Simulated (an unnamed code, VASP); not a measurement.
# Two plane-wave programs on GaAs

File INCAR:

```
SYSTEM = GaAs
  ALGO = Normal
  EDIFF = 1E-6
  ENCUT = 500
  GGA = PE
  GGA_COMPAT = .False.
  ISIF = 2
  ISMEAR = -1
  LASPH = .True.
  LCHARG = .False.
  LREAL = .False.
  LWAVE = .False.
  NBANDS = 16
  NELM = 120
  PREC = Accurate
  SIGMA = 0.05
```

The input KPOINTS:

```
k-points
0
Gamma
  9 9 9
  0 0 0
```

The input POSCAR:

```
GaAs
1.0
    0.0000000000      2.7137440965      2.7137440965
    2.7137440965      0.0000000000      2.7137440965
    2.7137440965      2.7137440965      0.0000000000
Ga As
1 1
Direct
    0.0000000000      0.0000000000      0.0000000000
    0.5000000000      0.5000000000      0.5000000000
```

input.yaml

```yaml
crystal:
  lattice:
    - [0.0, 2.7137440965, 2.7137440965]
    - [2.7137440965, 0.0, 2.7137440965]
    - [2.7137440965, 2.7137440965, 0.0]
  atoms:
    - { symbol: Ga, position: [0.0, 0.0, 0.0] }
    - { symbol: As, position: [0.5, 0.5, 0.5] }
hamiltonian:
  xc: pbe
  pseudopotentials: { kind: paw, paw: { folder: soft_1 } }
kpoints:
  mp_grid: { grid: [9, 9, 9] }
scf:
  occupations: { method: fermi_dirac, width: 0.05 }
output:
  forces: true
  stress: true
  eigenvalues: true
```

Alike in both runs: task single point; functional PBE; k mesh 9 × 9 × 9; occupations fermi-dirac, width 0.05 eV; no spin polarisation.

```csv
,VASP,unnamed code
version,VASP 6.6.1,unnamed code
potentials or method,"VASP PAW PBE potentials, release 64 (Ga_d, As)",unnamed-code PAW soft_1
plane-wave cutoff (eV),500,420
valence electrons in the cell,18,28
```

|  | VASP | unnamed code | unnamed code less VASP |
| --- | --- | --- | --- |
| gap on the k mesh at the Fermi level (eV) | none | none | - |
| pressure (GPa) | -1.2 | -1.3 | -0.14 |

A gap of «none» marks a metal or a gap that the smearing closes. VASP's potentials hold 18 valence electrons a cell and the unnamed code's 28, so a difference there can come from the potentials and not from the codes.

Time and hardware:

|  | VASP | unnamed code |
| --- | --- | --- |
| wall time | not given | 1.3 s |
| run on | 1 core | 1 thread |
| processor | AMD EPYC 7R13 (Zen 3) | Intel Xeon at 2.3 GHz |
| launch command | `mpirun -np 1 vasp_std > vasp.out` | `dft run input.yaml --threads 1 --pin off --max-ram 3584MiB --backend cpu --events-out ev --progress --plain --runs-dir out` |

Each time is that of a single run on a host shared with other jobs, which can slow it. A run may also have computed things that aren't shown. The unnamed code was a development build.
